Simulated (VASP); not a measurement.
# NiO (Fm-3m) in VASP: single point with r2SCAN+U

Aim: the single point of NiO with r2SCAN+U.

All numbers are computed with VASP 6.6.1; they aren't measurements. Logs are shortened: lines on timing, memory, paths and dates and some standing lists are left out, and cuts for length are marked.

### Step 1. The cell of the first run

The structure is cubic, space group Fm-3m (No. 225). The conventional cell has a = 4.138 Å, b = 4.138 Å, c = 4.138 Å, α = 90.00°, β = 90.00°, γ = 90.00°. Ni (site symmetry m-3m) has 6 O at 2.07 Å within 2.7 Å. O (site symmetry m-3m) has 6 Ni at 2.07 Å within 2.7 Å.

### Step 2. Single point, r2SCAN+U, collinear spin, ferromagnetic start

POSCAR

```
NiO
1.0
    0.0000000000      2.0688957400      2.0688957400
    2.0688957400      0.0000000000      2.0688957400
    2.0688957400      2.0688957400      0.0000000000
Ni O
1 1
Direct
    0.0000000000      0.0000000000      0.0000000000
    0.5000000000      0.5000000000      0.5000000000
```

INCAR.step1

```
  PREC = Accurate
  ENCUT = 660
  ISMEAR = -1
  SIGMA = 0.018
  LREAL = False
  LASPH = True
  NELM = 200
  ISPIN = 2
  MAGMOM = 2 0
  LMAXMIX = 4
  LDAU = True
  LDAUTYPE = 2
  LDAUL = 2 -1
  LDAUU = 2.86 0
  LDAUJ = 0 0
  NBANDS = 19
  GGA = PE
  ALGO = Normal
  EDIFF = 1E-5
  LWAVE = True
  LCHARG = False
  GGA_COMPAT = False
```

INCAR.step2

```
  PREC = Accurate
  ENCUT = 660
  EDIFF = 1E-6
  ISMEAR = -1
  SIGMA = 0.018
  LREAL = False
  LASPH = True
  NELM = 200
  ALGO = Normal
  ISIF = 2
  LWAVE = False
  LCHARG = False
  ISPIN = 2
  MAGMOM = 2 0
  LORBIT = 11
  LMAXMIX = 4
  LDAU = True
  LDAUTYPE = 2
  LDAUL = 2 -1
  LDAUU = 2.86 0
  LDAUJ = 0 0
  LDAUPRINT = 1
  METAGGA = R2SCAN
  LMIXTAU = True
  NBANDS = 19
  ISTART = 1
  GGA_COMPAT = False
```

KPOINTS

```
Automatic mesh
0
Gamma
  10 10 10
```

Potentials or basis: VASP PAW PBE potentials, release 64 (Ni, O).

Started as:

```bash
cat potpaw_PBE.64/Ni/POTCAR potpaw_PBE.64/O/POTCAR > POTCAR
cp INCAR.step1 INCAR
mpirun -np 1 vasp_std > vasp.out
cp INCAR.step2 INCAR
mpirun -np 1 vasp_std > vasp.out
```

OUTCAR:

```text
PREC = Accurate
   ENCUT = 660
   EDIFF = 1E-6
   ISMEAR = -1
   LREAL = False
   LASPH = True
   NELM = 200
   ISIF = 2
   ISPIN = 2
   LORBIT = 11
   METAGGA = R2SCAN
   ISTART = 1

 ion  position               nearest neighbor table
   1  0.000  0.000  0.000-   2 2.07   2 2.07   2 2.07   2 2.07   2 2.07   2 2.07
   2  0.500  0.500  0.500-   1 2.07   1 2.07   1 2.07   1 2.07   1 2.07   1 2.07

  LATTYP: Found a face centered cubic cell.
 ALAT       =     4.1377914800

  Lattice vectors:

 A1 = (   0.0000000000,   2.0688957400,   2.0688957400)
 A2 = (   2.0688957400,   0.0000000000,   2.0688957400)
 A3 = (   2.0688957400,   2.0688957400,   0.0000000000)

Analysis of symmetry for initial positions (statically):
=====================================================================
 Subroutine PRICEL returns:
 Original cell was already a primitive cell.

 Routine SETGRP: Setting up the symmetry group for a
 face centered cubic supercell.

 Subroutine GETGRP returns: Found 48 space group operations
 (whereof 48 operations were pure point group operations)
 out of a pool of 48 trial point group operations.

The static configuration has the point symmetry O_h .

Analysis of symmetry for dynamics (positions and initial velocities):
=====================================================================
 Subroutine PRICEL returns:
 Original cell was already a primitive cell.

 Routine SETGRP: Setting up the symmetry group for a
 face centered cubic supercell.

 Subroutine GETGRP returns: Found 48 space group operations
 (whereof 48 operations were pure point group operations)
 out of a pool of 48 trial point group operations.

The dynamic configuration has the point symmetry O_h .

Analysis of structural, dynamic, and magnetic symmetry:
=====================================================================
 Subroutine PRICEL returns:
 Original cell was already a primitive cell.

 Routine SETGRP: Setting up the symmetry group for a
 face centered cubic supercell.

 Subroutine GETGRP returns: Found 48 space group operations
 (whereof 48 operations were pure point group operations)
 out of a pool of 48 trial point group operations.

The overall configuration has the point symmetry O_h .

 Subroutine INISYM returns: Found 48 space group operations
 (whereof 48 operations are pure point group operations),
 and found     1 'primitive' translations

----------------------------------------------------------------------------------------

                                     Primitive cell

  volume of cell :      17.7111

  direct lattice vectors                    reciprocal lattice vectors
     0.000000000  2.068895740  2.068895740    -0.241674817  0.241674817  0.241674817
     2.068895740  0.000000000  2.068895740     0.241674817 -0.241674817  0.241674817
     2.068895740  2.068895740  0.000000000     0.241674817  0.241674817 -0.241674817

  length of vectors
     2.925860415  2.925860415  2.925860415     0.418593062  0.418593062  0.418593062

  position of ions in fractional coordinates (direct lattice)
     0.000000000  0.000000000  0.000000000
     0.500000000  0.500000000  0.500000000

  ion indices of the primitive-cell ions
   primitive index   ion index
                 1           1
                 2           2

[... 60 lines left out ...]
   NGXF,Y,Z  is equivalent  to a cutoff of  31.82, 31.82, 31.82 a.u.
 SYSTEM =  unknown system
   PREC   = accura    normal or accurate (medium, high low for compatibility)
   ISTART =      1    job   : 0-new  1-cont  2-samecut
   ICHARG =      0    charge: 1-file 2-atom 10-const
   ISPIN  =      2    spin polarized calculation?
   LNONCOLLINEAR =      F non collinear calculations
   LSORBIT =      F    spin-orbit coupling
   LASPH  =      T    aspherical Exc in radial PAW
   ENCUT  =  660.0 eV  48.51 Ry    6.96 a.u.   6.13  6.13  6.13*2*pi/ulx,y,z
   NELM   =    200;   NELMIN=  2; NELMDL=  0     # of ELM steps
   EDIFF  = 0.1E-05   stopping-criterion for ELM
   LREAL  =      F    real-space projection
   EDIFFG = 0.1E-04   stopping-criterion for IOM
   NSW    =      0    number of steps for IOM
   IBRION =     -1    ionic relax: 0-MD 1-quasi-New 2-CG
   NFREE  =      0    steps in history (QN), initial steepest desc. (CG)
   ISIF   =      2    stress and relaxation
   ISYM   =      2    0-nonsym 1-usesym 2-fastsym
   POTIM  = 0.5000    time-step for ionic-motion
   TEBEG  =    0.0;   TEEND  =   0.0 temperature during run
   PSTRESS=    0.0 pullay stress
   NELECT =      16.0000    total number of electrons
   NUPDOWN=      -1.0000    fix difference up-down
   EMIN   =  10.00;   EMAX   =-10.00  energy-range for DOS
   EFERMI =   0.00;   METHOD = LEGACY
   ISMEAR =    -1;   SIGMA  =   0.02  broadening in eV -4-tet -1-fermi 0-gaus
   EFERMI_NEDOS =   21; number of points for ismear=-14 and -15
   IALGO  =     38    algorithm
   IMIX   =      4    mixing-type and parameters
     AMIX     =   0.40;   BMIX     =  1.00
     AMIX_MAG =   1.60;   BMIX_MAG =  1.00
  volume/ion in A,a.u.               =       8.86        59.76
  Fermi-wavevector in a.u.,A,eV,Ry     =   1.582582  2.990646 34.076686  2.504566
  Thomas-Fermi vector in A             =   2.682483
   LORBIT       =     11    0 simple, 1 ext, 2 COOP (PROOUT), +10 PAW based schemes
 LDA+U is selected, type is set to LDAUTYPE =  2
   angular momentum for each species LDAUL =     2   -1
   U (eV)           for each species LDAUU =   2.9  0.0
   J (eV)           for each species LDAUJ =   0.0  0.0
   METAGGA = R2SCAN    functional components
   LHFCALC =     F    Hartree Fock is set to
   AEXX    =    0.0000 exact exchange contribution
   IVDW    =     0    specifies the selected vdW correction
   LEPSILON=     F    determine dielectric tensor
   LRPA    =     F    only Hartree local field effects (RPA)
 spin polarized calculation
  energy-cutoff  :      660.00
  volume of cell :       17.71
 maximum number of plane-waves:       701
 NGX is ok and might be reduce to    28

atom =   1  type =  1  l = 2

 onsite density matrix

spin component  1

  0.9773  0.0000  0.0000  0.0000  0.0000
  0.0000  0.9773  0.0000  0.0000 -0.0000
  0.0000  0.0000  1.0281  0.0000  0.0000
  0.0000  0.0000  0.0000  0.9773 -0.0000
  0.0000 -0.0000  0.0000 -0.0000  1.0281

spin component  2

  0.9753  0.0000 -0.0000  0.0000  0.0000
  0.0000  0.9753  0.0000  0.0000  0.0000
 -0.0000  0.0000  0.1540  0.0000 -0.0000
  0.0000  0.0000  0.0000  0.9753  0.0000
  0.0000  0.0000 -0.0000  0.0000  0.1540

 occupancies and eigenvectors

  o =  0.1540  v =  0.0000  0.0000  0.0000  0.0000  0.0000  0.0000  0.0000 -0.0387 -0.0000  0.9992      0.0000  0.0000  0.0000  0.0000  0.0000  0.0000  0.0000  0.0000  0.0000  0.0000
  o =  0.1540  v =  0.0000  0.0000  0.0000  0.0000  0.0000  0.0000 -0.0000 -0.9992 -0.0000 -0.0387      0.0000  0.0000  0.0000  0.0000  0.0000  0.0000  0.0000  0.0000  0.0000  0.0000
  o =  0.9753  v =  0.0000  0.0000  0.0000  0.0000  0.0000  1.0000  0.0000  0.0000  0.0000  0.0000      0.0000  0.0000  0.0000  0.0000  0.0000  0.0000  0.0000  0.0000  0.0000  0.0000
  o =  0.9753  v =  0.0000  0.0000  0.0000  0.0000  0.0000  0.0000 -0.9932  0.0000  0.1164  0.0000      0.0000  0.0000  0.0000  0.0000  0.0000  0.0000  0.0000  0.0000  0.0000  0.0000
  o =  0.9753  v =  0.0000  0.0000  0.0000  0.0000  0.0000  0.0000  0.1164 -0.0000  0.9932  0.0000      0.0000  0.0000  0.0000  0.0000  0.0000  0.0000  0.0000  0.0000  0.0000  0.0000
  o =  0.9773  v =  0.0000  0.0171  0.0000 -0.9999 -0.0000  0.0000  0.0000  0.0000  0.0000  0.0000      0.0000  0.0000  0.0000  0.0000  0.0000  0.0000  0.0000  0.0000  0.0000  0.0000
  o =  0.9773  v =  0.0000 -0.9999 -0.0000 -0.0171  0.0000  0.0000  0.0000  0.0000  0.0000  0.0000      0.0000  0.0000  0.0000  0.0000  0.0000  0.0000  0.0000  0.0000  0.0000  0.0000
  o =  0.9773  v =  1.0000  0.0000  0.0000  0.0000  0.0000  0.0000  0.0000  0.0000  0.0000  0.0000      0.0000  0.0000  0.0000  0.0000  0.0000  0.0000  0.0000  0.0000  0.0000  0.0000
  o =  1.0281  v =  0.0000 -0.0000 -0.0536 -0.0000 -0.9986  0.0000  0.0000  0.0000  0.0000  0.0000      0.0000  0.0000  0.0000  0.0000  0.0000  0.0000  0.0000  0.0000  0.0000  0.0000
  o =  1.0281  v =  0.0000 -0.0000  0.9986  0.0000 -0.0536  0.0000  0.0000  0.0000  0.0000  0.0000      0.0000  0.0000  0.0000  0.0000  0.0000  0.0000  0.0000  0.0000  0.0000  0.0000

 number of electron      15.9999998 magnetization       2.0000000

 Free energy of the ion-electron system (eV)
  ---------------------------------------------------
  ext. energy  EPLUGINS =         0.00000000
  ---------------------------------------------------
  free energy    TOTEN  =       -19.52473214 eV

  energy without entropy =      -19.52473214  energy(sigma->0) =      -19.52473214

 E-fermi :   7.8321     XC(G=0): -13.5789

 val. band max:        7.3781608081   @ k =   0.5000   0.0000   0.0000
 cond. band min:       9.5629645581   @ k =   0.0000   0.0000   0.0000
 fundamental gap:      2.1848037501
 Fermi energy:         7.8320877148

 spin component 1

 k-point     1 :       0.0000    0.0000    0.0000
  band No.  band energies     occupation
      1     -13.2841      1.00000
      2       2.2313      1.00000
      3       2.2316      1.00000
      4       3.3215      1.00000
      5       3.3216      1.00000
      6       3.3216      1.00000
[... 1049 lines left out ...]
     18      42.3540      0.00000
     19      42.5641      0.00000

 [... further k-points ...]
[... 5 lines left out ...]
  --------------------------------------------------------------------------------------
  -------------------------------------------------------------------------------------
  Total        0.6875147      0.6875147      0.6875147      0.0000000      0.0000000     -0.0000000
  in kB       62.1937540     62.1937540     62.1937540      0.0000000      0.0000000     -0.0000000
  external PRESSURE =      62.1937540 kB  Pullay stress =       0.0000000 kB

 VOLUME and BASIS-vectors are now :
 -----------------------------------------------------------------------------
  energy-cutoff  :      660.00
  volume of cell :       17.71
      direct lattice vectors                 reciprocal lattice vectors
     0.000000000  2.068895740  2.068895740    -0.241674817  0.241674817  0.241674817
     2.068895740  0.000000000  2.068895740     0.241674817 -0.241674817  0.241674817
     2.068895740  2.068895740  0.000000000     0.241674817  0.241674817 -0.241674817

 POSITION                                       TOTAL-FORCE (eV/Angst)
 -----------------------------------------------------------------------------------
      0.00000      0.00000      0.00000         0.000000      0.000000     -0.000000
      2.06890      2.06890      2.06890        -0.000000     -0.000000      0.000000
 -----------------------------------------------------------------------------------
    total drift:                                0.000000      0.000000      0.000000

  FREE ENERGIE OF THE ION-ELECTRON SYSTEM (eV)
  ---------------------------------------------------
  free  energy   TOTEN  =       -19.5247321383 eV

  energy  without entropy=      -19.5247321383  energy(sigma->0) =      -19.52473214

 total charge

# of ion       s       p       d       tot
------------------------------------------
    1        0.349   0.449   8.196   8.994
    2        1.549   3.533   0.000   5.082
--------------------------------------------------
tot          1.899   3.982   8.196  14.077

 magnetization (x)

# of ion       s       p       d       tot
------------------------------------------
    1        0.013   0.013   1.754   1.780
    2        0.024   0.185   0.000   0.209
--------------------------------------------------
tot          0.036   0.198   1.754   1.988
```

Run time: 7.1 min. Hardware: 1 thread of Intel Xeon (Emerald Rapids), shared host; peak memory 0.21 GiB.

Results:

| Item | Value |
| --- | --- |
| Free energy | -19.5247 eV |
| Pressure | 6.2 GPa |
| Band gap on the k mesh | 2.18 eV (least direct gap 3.04 eV) |
| Net moment | 2.00 μB per cell |
| Site moments | Ni +1.78; O +0.21 μB |
| Valence electrons inside the program's atomic spheres | Ni 8.99; O 5.08 |

Levels at points of the mesh, in eV from the valence-band top:
Spin up:
```
           k point  band 7  band 8  band 9  band 10  band 11  band 12
(0.00, 0.00, 0.00)   -2.18   -2.18   -2.18     2.98    19.50    19.54
(0.50, 0.00, 0.00)   -2.49    0.00    0.00     7.00    11.84    15.62
(0.50, 0.50, 0.00)   -3.60   -3.14   -3.14     7.52    12.53    12.66
```
Spin down:
| k point | band 5 | band 6 | band 7 | band 8 | band 9 | band 10 |
| --- | --- | --- | --- | --- | --- | --- |
| (0.00, 0.00, 0.00) | -1.64 | -1.64 | -1.64 | 2.18 | 2.19 | 3.50 |
| (0.50, 0.00, 0.00) | -1.86 | -1.86 | -1.56 | 4.85 | 4.86 | 7.29 |
| (0.50, 0.50, 0.00) | -3.12 | -2.15 | -2.15 | 2.69 | 3.26 | 8.23 |

Eigenvalues of the final occupation matrices:
```
    site  spin  trace               eigenvalues
site 1 d     1   4.99  0.98 0.98 0.98 1.03 1.03
site 1 d     2   3.23  0.15 0.15 0.98 0.98 0.98
```

Caveat: the cell stands under pressure; the PAW data sets were made with another functional, which shifts forces and pressure a little; a cell with one magnetic atom can't hold antiferromagnetic order, which such compounds often take. The state reached can hang on the start; a lower one may exist.
